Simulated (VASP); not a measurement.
# InAs (sol2) (R3m) in VASP: a series of runs

The runs below take InAs (sol2) through single point, with PBEsol.

Everything below comes from runs of VASP 6.6.1. Logs are shortened: lines on timing, memory, paths and dates and some standing lists are left out, and cuts for length are marked.

**1. The cell of the first run**

The structure is trigonal, space group R3m (No. 160). The conventional cell has a = 4.347 Å, b = 4.347 Å, c = 10.479 Å, α = 90.00°, β = 90.00°, γ = 120.00°. In (site symmetry 3m) has 4 As at 2.64 to 2.65 Å within 3.5 Å. As (site symmetry 3m) has 4 In at 2.64 to 2.65 Å within 3.5 Å.

**2. Single point, PBEsol (strained cell)**

File INCAR:

```
PREC = Accurate
ENCUT = 500
EDIFF = 1E-6
ISMEAR = 0
SIGMA = 0.1
LREAL = False
LASPH = True
NELM = 120
ALGO = Normal
ISIF = 2
LWAVE = False
LCHARG = True
GGA = PS
LELF = True
LVHAR = True
NBANDS = 16
GGA_COMPAT = False
```

File KPOINTS:

```
Automatic mesh
0
Gamma
  12 12 12
```

File POSCAR:

```
InAs
1.0
   -0.0327519013      3.0413728895      3.0413728895
    3.0413728895     -0.0327519013      3.0413728895
    3.0413728895      3.0413728895     -0.0327519013
In As
1 1
Direct
   -0.0008813323     -0.0008813323     -0.0008813323
    0.2508813323      0.2508813323      0.2508813323
```

Potentials or basis: VASP PAW PBE potentials, release 64 (In_d, As).

Started as:

```console
cat potpaw_PBE.64/In_d/POTCAR potpaw_PBE.64/As/POTCAR > POTCAR
mpirun -np 1 vasp_std > vasp.out
```

OUTCAR:

```text
PREC = Accurate
   ENCUT = 500
   EDIFF = 1E-6
   ISMEAR = 0
   LREAL = False
   LASPH = True
   NELM = 120
   ISIF = 2
   GGA = PS

 ion  position               nearest neighbor table
   1  0.999  0.999  0.999-   2 2.64   2 2.65   2 2.65   2 2.65
   2  0.251  0.251  0.251-   1 2.64   1 2.65   1 2.65   1 2.65

  LATTYP: Found a trigonal (rhomboedric) cell.
 ALAT       =     4.3012754844
 COS(alpha) =     0.4892028459

  Lattice vectors:

 A1 = (  -0.0327519013,   3.0413728895,   3.0413728895)
 A2 = (   3.0413728895,  -0.0327519013,   3.0413728895)
 A3 = (   3.0413728895,   3.0413728895,  -0.0327519013)

Analysis of symmetry for initial positions (statically):
=====================================================================
 Subroutine PRICEL returns:
 Original cell was already a primitive cell.

 Routine SETGRP: Setting up the symmetry group for a
 trigonal (rhombohedral) supercell.

 Subroutine GETGRP returns: Found  6 space group operations
 (whereof  6 operations were pure point group operations)
 out of a pool of 12 trial point group operations.

The static configuration has the point symmetry C_3v.

Analysis of symmetry for dynamics (positions and initial velocities):
=====================================================================
 Subroutine PRICEL returns:
 Original cell was already a primitive cell.

 Routine SETGRP: Setting up the symmetry group for a
 trigonal (rhombohedral) supercell.

 Subroutine GETGRP returns: Found  6 space group operations
 (whereof  6 operations were pure point group operations)
 out of a pool of 12 trial point group operations.

The dynamic configuration has the point symmetry C_3v.

 Subroutine INISYM returns: Found  6 space group operations
 (whereof  6 operations are pure point group operations),
 and found     1 'primitive' translations

----------------------------------------------------------------------------------------

                                     Primitive cell

  volume of cell :      57.1739

  direct lattice vectors                    reciprocal lattice vectors
    -0.032751901  3.041372889  3.041372889    -0.161767418  0.163528420  0.163528420
     3.041372889 -0.032751901  3.041372889     0.163528420 -0.161767418  0.163528420
     3.041372889  3.041372889 -0.032751901     0.163528420  0.163528420 -0.161767418

  length of vectors
     4.301275484  4.301275484  4.301275484     0.282226480  0.282226480  0.282226480

  position of ions in fractional coordinates (direct lattice)
     0.999118668  0.999118668  0.999118668
     0.250881332  0.250881332  0.250881332

  ion indices of the primitive-cell ions
   primitive index   ion index
                 1           1
                 2           2

----------------------------------------------------------------------------------------

 KPOINTS: Automatic mesh

Automatic generation of k-mesh.
 Grid dimensions read from file:
 generate k-points for:   12   12   12

 Generating k-lattice:

  Cartesian coordinates                     Fractional coordinates (reciprocal lattice)
    -0.013480618  0.013627368  0.013627368     0.083333333 -0.000000000 -0.000000000
     0.013627368 -0.013480618  0.013627368    -0.000000000  0.083333333 -0.000000000
     0.013627368  0.013627368 -0.013480618    -0.000000000 -0.000000000  0.083333333

  Length of vectors
     0.023518873  0.023518873  0.023518873

  Shift w.r.t. Gamma in fractional coordinates (k-lattice)
     0.000000000  0.000000000  0.000000000

 Subroutine IBZKPT returns following result:
 ===========================================

 Found    189 irreducible k-points:

 Following reciprocal coordinates:
            Coordinates               Weight
  0.000000  0.000000  0.000000      1.000000
  0.083333  0.000000 -0.000000      6.000000
  0.166667 -0.000000 -0.000000      6.000000
  0.250000 -0.000000 -0.000000      6.000000
  0.333333  0.000000  0.000000      6.000000
  0.416667  0.000000  0.000000      6.000000
[... 16 lines left out ...]
  0.500000  0.166667 -0.000000     12.000000
 -0.416667  0.166667 -0.000000     12.000000
 [... further k-points ...]
   k-points           NKPTS =    189   k-points in BZ     NKDIM =    189   number of bands    NBANDS=     16
   number of dos      NEDOS =    301   number of ions     NIONS =      2
   total plane-waves  NPLWV =  32768
   dimension x,y,z NGX =    32 NGY =   32 NGZ =   32
   dimension x,y,z NGXF=    64 NGYF=   64 NGZF=   64
   ions per type =               1   1
   NGX,Y,Z   is equivalent  to a cutoff of  12.37, 12.37, 12.37 a.u.
   NGXF,Y,Z  is equivalent  to a cutoff of  24.74, 24.74, 24.74 a.u.
 SYSTEM =  unknown system
   PREC   = accura    normal or accurate (medium, high low for compatibility)
   ISTART =      0    job   : 0-new  1-cont  2-samecut
   ICHARG =      2    charge: 1-file 2-atom 10-const
   ISPIN  =      1    spin polarized calculation?
   LNONCOLLINEAR =      F non collinear calculations
   LSORBIT =      F    spin-orbit coupling
   LASPH  =      T    aspherical Exc in radial PAW
   ENCUT  =  500.0 eV  36.75 Ry    6.06 a.u.   7.84  7.84  7.84*2*pi/ulx,y,z
   NELM   =    120;   NELMIN=  2; NELMDL= -5     # of ELM steps
   EDIFF  = 0.1E-05   stopping-criterion for ELM
   LREAL  =      F    real-space projection
[... 7 lines left out ...]
   TEBEG  =    0.0;   TEEND  =   0.0 temperature during run
   PSTRESS=    0.0 pullay stress
   NELECT =      18.0000    total number of electrons
   NUPDOWN=      -1.0000    fix difference up-down
   EMIN   =  10.00;   EMAX   =-10.00  energy-range for DOS
   EFERMI =   0.00;   METHOD = LEGACY
   ISMEAR =     0;   SIGMA  =   0.10  broadening in eV -4-tet -1-fermi 0-gaus
   EFERMI_NEDOS =   21; number of points for ismear=-14 and -15
   IALGO  =     38    algorithm
   IMIX   =      4    mixing-type and parameters
     AMIX     =   0.40;   BMIX     =  1.00
     AMIX_MAG =   1.60;   BMIX_MAG =  1.00
  volume/ion in A,a.u.               =      28.59       192.91
  Fermi-wavevector in a.u.,A,eV,Ry     =   1.113695  2.104579 16.875538  1.240317
  Thomas-Fermi vector in A             =   2.250283
   LORBIT       =      0    0 simple, 1 ext, 2 COOP (PROOUT), +10 PAW based schemes
   GGA     = PS    functional components
   LHFCALC =     F    Hartree Fock is set to
   AEXX    =    0.0000 exact exchange contribution
   IVDW    =     0    specifies the selected vdW correction
   LEPSILON=     F    determine dielectric tensor
   LRPA    =     F    only Hartree local field effects (RPA)
 non-spin polarized calculation
 Gauss-broadening in eV      SIGMA  =   0.10
  energy-cutoff  :      500.00
  volume of cell :       57.17
 maximum number of plane-waves:      1464
   NGX = 15   NGY = 15   NGZ = 15

 number of electron      17.9999999 magnetization

 Free energy of the ion-electron system (eV)
  ---------------------------------------------------
  ext. energy  EPLUGINS =         0.00000000
  ---------------------------------------------------
  free energy    TOTEN  =        -8.48724122 eV

  energy without entropy =       -8.48710649  energy(sigma->0) =       -8.48717386

 E-fermi :   4.1195     XC(G=0):  -9.1385

 val. band max:        4.1057469884   @ k =   0.0000   0.0000   0.0000
 cond. band min:       4.7110054290   @ k =   0.0833   0.0000  -0.0000
 fundamental gap:      0.6052584406
 Fermi energy:         4.1195457786

 k-point     1 :       0.0000    0.0000    0.0000
  band No.  band energies     occupation
      1     -10.2281      2.00000
      2     -10.2272      2.00000
      3     -10.2272      2.00000
      4     -10.1132      2.00000
      5     -10.1132      2.00000
      6      -7.6384      2.00000
[... 8 lines left out ...]
     15      13.6170      0.00000
     16      13.6170      0.00000

 k-point     2 :       0.0833    0.0000   -0.0000
  band No.  band energies     occupation
      1     -10.2355      2.00000
      2     -10.2255      2.00000
      3     -10.2249      2.00000
      4     -10.1133      2.00000
      5     -10.1132      2.00000
      6      -7.5703      2.00000
[... 8 lines left out ...]
     15      13.0175      0.00000
     16      13.0709      0.00000

 k-point     3 :       0.1667   -0.0000   -0.0000
  band No.  band energies     occupation
      1     -10.2570      2.00000
      2     -10.2193      2.00000
      3     -10.2186      2.00000
      4     -10.1133      2.00000
      5     -10.1128      2.00000
      6      -7.3734      2.00000
[... 8 lines left out ...]
     15      12.4969      0.00000
     16      12.6080      0.00000

 k-point     4 :       0.2500   -0.0000   -0.0000
  band No.  band energies     occupation
      1     -10.2849      2.00000
      2     -10.2115      2.00000
      3     -10.2109      2.00000
      4     -10.1126      2.00000
      5     -10.1115      2.00000
      6      -7.0725      2.00000
[... 8 lines left out ...]
     15      12.4232      0.00000
     16      12.5911      0.00000

 k-point     5 :       0.3333    0.0000    0.0000
  band No.  band energies     occupation
      1     -10.3113      2.00000
      2     -10.2050      2.00000
      3     -10.2043      2.00000
      4     -10.1107      2.00000
      5     -10.1089      2.00000
      6      -6.7177      2.00000
[... 8 lines left out ...]
     15      12.8816      0.00000
     16      13.1067      0.00000

 k-point     6 :       0.4167    0.0000    0.0000
  band No.  band energies     occupation
      1     -10.3300      2.00000
      2     -10.2010      2.00000
      3     -10.2003      2.00000
      4     -10.1084      2.00000
      5     -10.1061      2.00000
      6      -6.4038      2.00000
[... 8 lines left out ...]
     15      13.7446      0.00000
     16      14.0084      0.00000
[... 267 lines left out ...]
 k-point    21 :       0.3333    0.1667    0.0000
  band No.  band energies     occupation
      1     -10.3199      2.00000
      2     -10.1962      2.00000
      3     -10.1941      2.00000
      4     -10.1240      2.00000
      5     -10.1035      2.00000
      6      -6.7467      2.00000
[... 8 lines left out ...]
     15      13.8641      0.00000
     16      14.0827      0.00000

 k-point    22 :       0.4167    0.1667   -0.0000
  band No.  band energies     occupation
      1     -10.3370      2.00000
      2     -10.1932      2.00000
      3     -10.1892      2.00000
      4     -10.1218      2.00000
      5     -10.1024      2.00000
      6      -6.4136      2.00000
[... 8 lines left out ...]
     15      13.9085      0.00000
     16      14.7026      0.00000

 k-point    23 :       0.5000    0.1667   -0.0000
  band No.  band energies     occupation
      1     -10.3462      2.00000
      2     -10.1924      2.00000
      3     -10.1875      2.00000
      4     -10.1176      2.00000
      5     -10.1035      2.00000
      6      -6.1661      2.00000
[... 8 lines left out ...]
     15      14.1683      0.00000
     16      14.7512      0.00000

 k-point    24 :      -0.4167    0.1667   -0.0000
  band No.  band energies     occupation
      1     -10.3455      2.00000
      2     -10.1931      2.00000
      3     -10.1888      2.00000
      4     -10.1134      2.00000
      5     -10.1070      2.00000
      6      -6.1305      2.00000
[... 8 lines left out ...]
     15      13.6119      0.00000
     16      13.9486      0.00000

 [... further k-points ...]
[... 5 lines left out ...]
  --------------------------------------------------------------------------------------
  -------------------------------------------------------------------------------------
  Total       -0.2392676     -0.2392676     -0.2392676      0.1340648      0.1340648      0.1340648
  in kB       -6.7049650     -6.7049650     -6.7049650      3.7568817      3.7568817      3.7568817
  external PRESSURE =      -6.7049650 kB  Pullay stress =       0.0000000 kB

 VOLUME and BASIS-vectors are now :
 -----------------------------------------------------------------------------
  energy-cutoff  :      500.00
  volume of cell :       57.17
      direct lattice vectors                 reciprocal lattice vectors
    -0.032751901  3.041372889  3.041372889    -0.161767418  0.163528420  0.163528420
     3.041372889 -0.032751901  3.041372889     0.163528420 -0.161767418  0.163528420
     3.041372889  3.041372889 -0.032751901     0.163528420  0.163528420 -0.161767418

 POSITION                                       TOTAL-FORCE (eV/Angst)
 -----------------------------------------------------------------------------------
      6.04466      6.04466      6.04466        -0.001630     -0.001630     -0.001630
      1.51783      1.51783      1.51783         0.001630      0.001630      0.001630
 -----------------------------------------------------------------------------------
    total drift:                               -0.000416     -0.000416     -0.000416

  FREE ENERGIE OF THE ION-ELECTRON SYSTEM (eV)
  ---------------------------------------------------
  free  energy   TOTEN  =        -8.4872412195 eV

  energy  without entropy=       -8.4871064932  energy(sigma->0) =       -8.48717386
```

Run time: 2.6 min. Hardware: 1 thread of Intel Xeon 8259CL, shared host; peak memory 0.3 GiB.

Results:

- Free energy: -8.4872 eV
- Pressure: -0.7 GPa

Forces on the atoms (eV/Å):
```
In  -0.002 -0.002 -0.002
As   0.002  0.002  0.002
```

Caveat: the cell differs from its parent crystal (strained cell); the PAW data sets were made with another functional, which shifts forces and pressure a little; spin-orbit coupling is left out, which moves the levels of the heavy elements.

**3. Single point, PBEsol (strained cell)**

Changes to INCAR since step 2:

```diff
@@ -11,6 +11,4 @@
 LWAVE = False
-LCHARG = True
+LCHARG = False
 GGA = PS
-LELF = True
-LVHAR = True
 NBANDS = 16
```

File KPOINTS:

```
regular mesh
0
Gamma
  12 12 12
```

File POSCAR:

```
InAs
1.0
   -0.0324660044      3.0416587893      3.0416587893
    3.0416587893     -0.0324660044      3.0416587893
    3.0416587893      3.0416587893     -0.0324660044
In As
1 1
Direct
   -0.0008813323     -0.0008813323     -0.0008813323
    0.2508813323      0.2508813323      0.2508813323
```

Potentials or basis: VASP PAW PBE potentials, release 64 (In_d, As).

Started as:

```console
cat potpaw_PBE.64/In_d/POTCAR potpaw_PBE.64/As/POTCAR > POTCAR
mpirun -np 1 vasp_std > vasp.out
```

Run time: 50 s. Hardware: 1 thread of AMD EPYC 9R45 (Zen 5), shared host; peak memory 0.27 GiB.

The run converged. Its results:

```yaml
Free_energy: -8.4872 eV
Pressure: -0.7 GPa
```

Stress tensor (GPa, compression positive):
```
-0.68  0.37  0.37
 0.37 -0.68  0.37
 0.37  0.37 -0.68
```

Levels at points of the mesh, in eV from the Fermi level:
```csv
k point,band 5,band 6,band 7,band 8,band 9,band 10,band 11,band 12,band 13,band 14
"(0.00, 0.00, 0.00)",-14.23,-11.76,-0.54,-0.11,-0.11,-0.01,3.71,3.71,3.87,7.13
"(0.50, 0.00, 0.00)",-14.22,-10.39,-5.74,-1.04,-0.98,0.76,4.53,4.56,6.60,8.63
"(0.50, 0.50, 0.00)",-14.21,-9.87,-5.82,-2.37,-2.26,1.40,1.91,8.68,8.91,8.98
"(0.50, 0.50, 0.50)",-14.22,-10.33,-5.69,-1.09,-1.09,0.60,4.45,4.45,6.55,8.71
```

Caveat: the cell differs from its parent crystal (strained cell); the PAW data sets were made with another functional, which shifts forces and pressure a little; spin-orbit coupling is left out, which moves the levels of the heavy elements.

(Continued in part 2 of 2.)
